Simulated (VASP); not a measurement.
Ni, 3 atoms in the cell. Symmetry: Fm-3m, No. 225, cubic system. Conventional cell: a = 3.519 Å, b = 3.519 Å, c = 3.519 Å, α = 90.00°, β = 90.00°, γ = 90.00°. Ni (site symmetry m-3m) has 12 Ni at 2.49 Å within 3.3 Å. 

```yaml
Program: VASP 6.6.1
Task: single point
Functional: PBE
Potentials_or_basis: VASP PAW PBE potentials, release 64 (Ni)
Cutoff: 520 eV
k_mesh: 19 × 19 × 7
Occupations: fermi-dirac, width 0.05 eV
Spin: collinear spin, ferromagnetic start
Starting_moments: "[1.0, 1.0, 1.0] μB"
Dipole_correction: no
Further_INCAR_settings: ALGO = Normal; EDIFF = 1e-06; NBANDS = 26
```

Potentials or basis: VASP PAW PBE potentials, release 64 (Ni).

Command:

```sh
$ cat potpaw_PBE.64/Ni/POTCAR > POTCAR
$ mpirun -np 1 vasp_std > vasp.out
```

Hardware: 1 thread of Intel Xeon 8259CL, with other jobs on the host.

Problem. Estimate the wall time of this run.

Solution. Wall time 5.8 min on 1 thread of Intel Xeon 8259CL, with other jobs on the host, peak memory 0.38 GiB. Counts: scf iterations 13, k points 250.
